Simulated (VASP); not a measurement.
# ZnO in VASP: single point with PBE

Aim: the single point of ZnO with PBE.

Program: VASP 6.6.1. These are calculated values, not measurements. Logs are shortened: lines on timing, memory, paths and dates and some standing lists are left out, and cuts for length are marked.

## 1. The cell of the first run

The typed cell holds 6 atoms: a = 3.266 Å, b = 3.266 Å, c = 7.999 Å, α = 90.00°, β = 90.00°, γ = 120.00°.

## 2. Single point, PBE

Contents of INCAR:

```
PREC = Accurate
ENCUT = 520
EDIFF = 1E-7
ISMEAR = 0
SIGMA = 0.02
LREAL = F
LASPH = T
NELM = 100
ALGO = Normal
ISIF = 2
LWAVE = F
LCHARG = T
GGA = PE
LELF = T
LVHAR = T
NBANDS = 36
```

Contents of KPOINTS:

```
Automatic mesh
0
Gamma
  9 9 4
```

Contents of POSCAR:

```
ZnO
1.0
    3.2656046990      0.0000000000      0.0000000000
   -1.6328023495      2.8280966281      0.0000000000
    0.0000000000      0.0000000000      7.9985354095
Zn O
3 3
Direct
    0.0000000000      0.0000000000     -0.0000043730
    0.3333333333      0.6666666667      0.3333289604
    0.6666666667      0.3333333333      0.6666622937
    0.0000000000      0.0000000000      0.2500043730
    0.3333333333      0.6666666667      0.5833377063
    0.6666666667      0.3333333333      0.9166710396
```

Potentials or basis: VASP PAW PBE potentials, release 64 (Zn, O).

On the command line:

```
$ cat potpaw_PBE.64/Zn/POTCAR potpaw_PBE.64/O/POTCAR > POTCAR
$ mpirun -np 1 vasp_std > vasp.out
```

OUTCAR:

```text
PREC = Accurate
   ENCUT = 520
   EDIFF = 1E-7
   ISMEAR = 0
   LREAL = F
   LASPH = T
   NELM = 100
   ISIF = 2
   GGA = PE

 ion  position               nearest neighbor table
   1  0.000  0.000  1.000-   4 2.00   6 2.00   6 2.00   6 2.00
   2  0.333  0.667  0.333-   5 2.00   4 2.00   4 2.00   4 2.00
   3  0.667  0.333  0.667-   6 2.00   5 2.00   5 2.00   5 2.00
   4  0.000  0.000  0.250-   1 2.00   2 2.00   2 2.00   2 2.00
   5  0.333  0.667  0.583-   2 2.00   3 2.00   3 2.00   3 2.00
   6  0.667  0.333  0.917-   3 2.00   1 2.00   1 2.00   1 2.00

  LATTYP: Found a hexagonal cell.
 ALAT       =     3.2656046990
 C/A-ratio  =     2.4493275049

  Lattice vectors:

 A1 = (   3.2656046990,   0.0000000000,   0.0000000000)
 A2 = (  -1.6328023495,   2.8280966281,   0.0000000000)
 A3 = (   0.0000000000,   0.0000000000,   7.9985354095)

Analysis of symmetry for initial positions (statically):
=====================================================================
 Subroutine PRICEL returns following result:

  LATTYP: Found a trigonal (rhomboedric) cell.
 ALAT       =     3.2654605050
 COS(alpha) =     0.4999558419

  Lattice vectors:

 A1 = (   1.6328023492,   0.9426988762,  -2.6661784688)
 A2 = (   0.0000000002,  -1.8853977522,  -2.6661784704)
 A3 = (  -1.6328023493,   0.9426988759,  -2.6661784704)

   3 primitive cells build up your supercell.

 Routine SETGRP: Setting up the symmetry group for a
 hexagonal supercell.

 Subroutine GETGRP returns: Found  6 space group operations
 (whereof  6 operations were pure point group operations)
 out of a pool of 24 trial point group operations.

The static configuration has the point symmetry C_3v.

Analysis of symmetry for dynamics (positions and initial velocities):
=====================================================================
 Subroutine PRICEL returns following result:

  LATTYP: Found a trigonal (rhomboedric) cell.
 ALAT       =     3.2654605050
 COS(alpha) =     0.4999558419

  Lattice vectors:

 A1 = (   1.6328023492,   0.9426988762,  -2.6661784688)
 A2 = (   0.0000000002,  -1.8853977522,  -2.6661784704)
 A3 = (  -1.6328023493,   0.9426988759,  -2.6661784704)

   3 primitive cells build up your supercell.

 Routine SETGRP: Setting up the symmetry group for a
 hexagonal supercell.

 Subroutine GETGRP returns: Found  6 space group operations
 (whereof  6 operations were pure point group operations)
 out of a pool of 24 trial point group operations.

The dynamic configuration has the point symmetry C_3v.

 Subroutine INISYM returns: Found  6 space group operations
 (whereof  6 operations are pure point group operations),
 and found     3 'primitive' translations

----------------------------------------------------------------------------------------

                                     Primitive cell

  volume of cell :      24.6233

  direct lattice vectors                    reciprocal lattice vectors
     1.632802349  0.942698876 -2.666178469     0.306221999  0.176797354 -0.125022888
     0.000000000 -1.885397752 -2.666178470     0.000000000 -0.353594707 -0.125022888
    -1.632802349  0.942698876 -2.666178470    -0.306221999  0.176797354 -0.125022888

  length of vectors
     3.265460505  3.265460507  3.265460506     0.375046584  0.375046583  0.375046584

  position of ions in fractional coordinates (direct lattice)
     0.000004373  0.000004373  0.000004373
     0.749995627  0.749995627  0.749995627

  ion indices of the primitive-cell ions
   primitive index   ion index
                 1           1
                 2           4

----------------------------------------------------------------------------------------

 KPOINTS: Automatic mesh

Automatic generation of k-mesh.
 Grid dimensions read from file:
 generate k-points for:    9    9    4

 Generating k-lattice:

  Cartesian coordinates                     Fractional coordinates (reciprocal lattice)
     0.034024667  0.019644150  0.000000000     0.111111111  0.000000000  0.000000000
     0.000000000  0.039288301  0.000000000     0.000000000  0.111111111  0.000000000
     0.000000000  0.000000000  0.031255722     0.000000000  0.000000000  0.250000000

  Length of vectors
     0.039288301  0.039288301  0.031255722

  Shift w.r.t. Gamma in fractional coordinates (k-lattice)
     0.000000000  0.000000000  0.000000000

 Subroutine IBZKPT returns following result:
 ===========================================

 Found     43 irreducible k-points:

 Following reciprocal coordinates:
            Coordinates               Weight
  0.000000  0.000000  0.000000      1.000000
  0.111111  0.000000  0.000000      6.000000
  0.222222  0.000000  0.000000      6.000000
  0.333333  0.000000  0.000000      6.000000
  0.444444  0.000000  0.000000      6.000000
  0.111111  0.111111  0.000000      6.000000
[... 16 lines left out ...]
  0.222222  0.111111  0.250000     12.000000
 -0.111111  0.333333  0.250000     12.000000
 [... further k-points ...]
   k-points           NKPTS =     43   k-points in BZ     NKDIM =     43   number of bands    NBANDS=     36
   number of dos      NEDOS =    301   number of ions     NIONS =      6
   total plane-waves  NPLWV =  34560
   dimension x,y,z NGX =    24 NGY =   24 NGZ =   60
   dimension x,y,z NGXF=    48 NGYF=   48 NGZF=  120
   ions per type =               3   3
   NGX,Y,Z   is equivalent  to a cutoff of  12.22, 12.22, 12.47 a.u.
   NGXF,Y,Z  is equivalent  to a cutoff of  24.44, 24.44, 24.94 a.u.
 SYSTEM =  unknown system
   PREC   = accura    normal or accurate (medium, high low for compatibility)
   ISTART =      0    job   : 0-new  1-cont  2-samecut
   ICHARG =      2    charge: 1-file 2-atom 10-const
   ISPIN  =      1    spin polarized calculation?
   LNONCOLLINEAR =      F non collinear calculations
   LSORBIT =      F    spin-orbit coupling
   LASPH  =      T    aspherical Exc in radial PAW
   ENCUT  =  520.0 eV  38.22 Ry    6.18 a.u.   6.07  6.07 14.87*2*pi/ulx,y,z
   NELM   =    100;   NELMIN=  2; NELMDL= -5     # of ELM steps
   EDIFF  = 0.1E-06   stopping-criterion for ELM
   LREAL  =      F    real-space projection
   EDIFFG = 0.1E-05   stopping-criterion for IOM
   NSW    =      0    number of steps for IOM
   IBRION =     -1    ionic relax: 0-MD 1-quasi-New 2-CG
   NFREE  =      0    steps in history (QN), initial steepest desc. (CG)
   ISIF   =      2    stress and relaxation
   ISYM   =      2    0-nonsym 1-usesym 2-fastsym
   POTIM  = 0.5000    time-step for ionic-motion
   TEBEG  =    0.0;   TEEND  =   0.0 temperature during run
   PSTRESS=    0.0 pullay stress
   NELECT =      54.0000    total number of electrons
   NUPDOWN=      -1.0000    fix difference up-down
   EMIN   =  10.00;   EMAX   =-10.00  energy-range for DOS
   EFERMI =   0.00;   METHOD = LEGACY
   ISMEAR =     0;   SIGMA  =   0.02  broadening in eV -4-tet -1-fermi 0-gaus
   EFERMI_NEDOS =   21; number of points for ismear=-14 and -15
   IALGO  =     38    algorithm
   IMIX   =      4    mixing-type and parameters
     AMIX     =   0.40;   BMIX     =  1.00
     AMIX_MAG =   1.60;   BMIX_MAG =  1.00
  volume/ion in A,a.u.               =      12.31        83.08
  Fermi-wavevector in a.u.,A,eV,Ry     =   1.474744  2.786862 29.590901  2.174870
  Thomas-Fermi vector in A             =   2.589478
   LORBIT       =      0    0 simple, 1 ext, 2 COOP (PROOUT), +10 PAW based schemes
   GGA     = PE    functional components
   LHFCALC =     F    Hartree Fock is set to
   AEXX    =    0.0000 exact exchange contribution
   IVDW    =     0    specifies the selected vdW correction
   LEPSILON=     F    determine dielectric tensor
   LRPA    =     F    only Hartree local field effects (RPA)
 non-spin polarized calculation
 Gauss-broadening in eV      SIGMA  =   0.02
  energy-cutoff  :      520.00
  volume of cell :       73.87
 maximum number of plane-waves:      2040
   NGX = 13   NGY = 13   NGZ = 29

 number of electron      54.0000082 magnetization

 Free energy of the ion-electron system (eV)
  ---------------------------------------------------
  ext. energy  EPLUGINS =         0.00000000
  ---------------------------------------------------
  free energy    TOTEN  =       -26.74973717 eV

  energy without entropy =      -26.74973717  energy(sigma->0) =      -26.74973717

 E-fermi :   1.0030     XC(G=0): -10.7403

 val. band max:        0.9007338061   @ k =   0.0000   0.0000   0.0000
 cond. band min:       1.5265488061   @ k =   0.0000   0.0000   0.0000
 fundamental gap:      0.6258150000
 Fermi energy:         1.0029566475

 k-point     1 :       0.0000    0.0000    0.0000
  band No.  band energies     occupation
      1     -16.9144      2.00000
      2     -16.4377      2.00000
      3     -16.4377      2.00000
      4      -4.7838      2.00000
      5      -4.7838      2.00000
      6      -4.6893      2.00000
[... 28 lines left out ...]
     35      14.1141      0.00000
     36      14.1199      0.00000

 k-point     2 :       0.1111    0.0000    0.0000
  band No.  band energies     occupation
      1     -16.8507      2.00000
      2     -16.3992      2.00000
      3     -16.3975      2.00000
      4      -4.8083      2.00000
      5      -4.7474      2.00000
      6      -4.7449      2.00000
[... 28 lines left out ...]
     35      13.2891      0.00000
     36      14.0768      0.00000

 k-point     3 :       0.2222    0.0000    0.0000
  band No.  band energies     occupation
      1     -16.6806      2.00000
      2     -16.3068      2.00000
      3     -16.2928      2.00000
      4      -4.9230      2.00000
      5      -4.8457      2.00000
      6      -4.5922      2.00000
[... 28 lines left out ...]
     35      12.2542      0.00000
     36      14.1201      0.00000

 k-point     4 :       0.3333    0.0000    0.0000
  band No.  band energies     occupation
      1     -16.4642      2.00000
      2     -16.2162      2.00000
      3     -16.1693      2.00000
      4      -5.0394      2.00000
      5      -4.8570      2.00000
      6      -4.5404      2.00000
[... 28 lines left out ...]
     35      12.1784      0.00000
     36      13.4035      0.00000

 k-point     5 :       0.4444    0.0000    0.0000
  band No.  band energies     occupation
      1     -16.2807      2.00000
      2     -16.1937      2.00000
      3     -16.0863      2.00000
      4      -5.0984      2.00000
      5      -4.7147      2.00000
      6      -4.5850      2.00000
[... 655 lines left out ...]
 k-point    22 :       0.1111    0.1111    0.2500
  band No.  band energies     occupation
      1     -16.6987      2.00000
      2     -16.4672      2.00000
      3     -16.2265      2.00000
      4      -4.9001      2.00000
      5      -4.8549      2.00000
      6      -4.6099      2.00000
[... 28 lines left out ...]
     35      12.3870      0.00000
     36      13.8804      0.00000

 k-point    23 :       0.2222    0.1111    0.2500
  band No.  band energies     occupation
      1     -16.5082      2.00000
      2     -16.3416      2.00000
      3     -16.1427      2.00000
      4      -4.9237      2.00000
      5      -4.7995      2.00000
      6      -4.7594      2.00000
[... 28 lines left out ...]
     35      12.0725      0.00000
     36      12.7053      0.00000

 k-point    24 :      -0.1111    0.3333    0.2500
  band No.  band energies     occupation
      1     -16.5170      2.00000
      2     -16.3225      2.00000
      3     -16.1532      2.00000
      4      -5.0050      2.00000
      5      -4.8410      2.00000
      6      -4.5852      2.00000
[... 28 lines left out ...]
     35      12.3908      0.00000
     36      13.3058      0.00000

 [... further k-points ...]

------------------------ aborting loop because EDIFF is reached ----------------------------------------

  FORCE on cell =-STRESS in cart. coord.  units (eV):
  Direction    XX          YY          ZZ          XY          YZ          ZX
  --------------------------------------------------------------------------------------
  -------------------------------------------------------------------------------------
  Total        0.4095220      0.4095220      0.4172173      0.0000000      0.0000000      0.0000000
  in kB        8.8821784      8.8821784      9.0490820      0.0000000      0.0000000      0.0000000
  external PRESSURE =       8.9378129 kB  Pullay stress =       0.0000000 kB

 VOLUME and BASIS-vectors are now :
 -----------------------------------------------------------------------------
  energy-cutoff  :      520.00
  volume of cell :       73.87
      direct lattice vectors                 reciprocal lattice vectors
     3.265604699  0.000000000  0.000000000     0.306221999  0.176797354  0.000000000
    -1.632802349  2.828096628  0.000000000     0.000000000  0.353594708  0.000000000
     0.000000000  0.000000000  7.998535409     0.000000000  0.000000000  0.125022888

 POSITION                                       TOTAL-FORCE (eV/Angst)
 -----------------------------------------------------------------------------------
      0.00000      0.00000      7.99850        -0.000000      0.000000     -0.000131
     -0.00000      1.88540      2.66614        -0.000000     -0.000000     -0.000131
      1.63280      0.94270      5.33232        -0.000000      0.000000     -0.000131
      0.00000      0.00000      1.99967         0.000000     -0.000000      0.000131
     -0.00000      1.88540      4.66585         0.000000      0.000000      0.000131
      1.63280      0.94270      7.33203         0.000000      0.000000      0.000131
 -----------------------------------------------------------------------------------
    total drift:                               -0.000006      0.000002     -0.001198

  FREE ENERGIE OF THE ION-ELECTRON SYSTEM (eV)
  ---------------------------------------------------
  free  energy   TOTEN  =       -26.7497371696 eV

  energy  without entropy=      -26.7497371696  energy(sigma->0) =      -26.74973717
```

Run time: 2.3 min. Hardware: 1 thread of AMD EPYC 7R43 (Zen 3), shared host; peak memory 0.19 GiB.

Results:

* Free energy: -26.7497 eV
* Pressure: 0.9 GPa
* Band gap on the k mesh: 0.63 eV

Levels at points of the mesh, in eV from the valence-band top:
| k point | band 23 | band 24 | band 25 | band 26 | band 27 | band 28 | band 29 | band 30 | band 31 | band 32 |
| --- | --- | --- | --- | --- | --- | --- | --- | --- | --- | --- |
| (0.00, 0.00, 0.00) | -0.57 | -0.57 | 0.00 | 0.00 | 0.00 | 0.63 | 4.19 | 4.19 | 8.99 | 8.99 |
| (0.00, 0.00, 0.50) | -0.77 | -0.19 | -0.19 | -0.19 | -0.19 | 2.22 | 2.22 | 5.34 | 7.82 | 11.38 |
